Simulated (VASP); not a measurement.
Wanted: the native input for a VASP 6.6.1 run.

```
Task                   : relaxation of cell and atoms
Functional             : PBEsol
Potentials or basis    : VASP PAW PBE potentials, release 64 (Sc_sv, Se, Au)
Cutoff                 : 600 eV
k mesh                 : 12 × 12 × 12
Occupations            : gaussian, width 0.01 eV
Spin                   : no spin polarisation
Dipole correction      : no
Further INCAR settings : ALGO = Normal; EDIFF = 1e-06; IBRION = 2; EDIFFG = -0.001; NSW = 80; ISIF = 3
```

The structure of ScAuSe2 lies in POSCAR:

```
ScAuSe2
1.0
    1.9901354393      1.1490052316      6.1055489258
   -1.9901354393      1.1490052316      6.1055489258
    0.0000000000     -2.2980104632      6.1055489258
Sc Se Au
1 2 1
Direct
    0.5000000000      0.5000000000      0.5000000000
    0.2471564593      0.2471564593      0.2471564593
    0.7528435407      0.7528435407      0.7528435407
    0.0000000000      0.0000000000      0.0000000000
```

These files were run (other wordings do the same):

INCAR

```
PREC = Accurate ; ENCUT = 600
EDIFF = 1E-6 ; ISMEAR = 0
SIGMA = 0.01 ; LREAL = False
LASPH = True ; NELM = 100
ALGO = Normal ; ISIF = 3
LWAVE = False ; LCHARG = False
GGA = PS ; IBRION = 2
NSW = 80 ; EDIFFG = -0.001
```

KPOINTS

```
Automatic mesh
0
Gamma
  12 12 12
```

Potentials or basis: VASP PAW PBE potentials, release 64 (Sc_sv, Se, Au).

Command:

```sh
$ cat potpaw_PBE.64/Sc_sv/POTCAR potpaw_PBE.64/Se/POTCAR potpaw_PBE.64/Au/POTCAR > POTCAR
$ mpirun -np 1 vasp_std > vasp.out
```

Results of the run:

```json
{
  "Relaxed volume": "20.98 Å³/atom",
  "Relaxed cell": "a = 6.530 Å, b = 6.530 Å, c = 6.530 Å, α = 35.50°, β = 35.50°, γ = 35.50°",
  "Space group after relaxing (to 0.05 Å)": "R-3m (No. 166)",
  "Energy gained by relaxing": "0.0 meV/atom",
  "Ionic steps": "17",
  "Pressure after relaxing": "0.0 GPa",
  "Band gap on the k mesh": "0.39 eV, indirect (least direct gap 0.85 eV)"
}
```

Caveat: the PAW data sets were made with another functional, which shifts forces and pressure a little; spin-orbit coupling is left out, which moves the levels of the heavy elements.

Wall time 70 min on 1 thread of Intel(R) Xeon(R) 6975P-C (Granite Rapids), with other jobs on the host, peak memory 0.8 GiB.
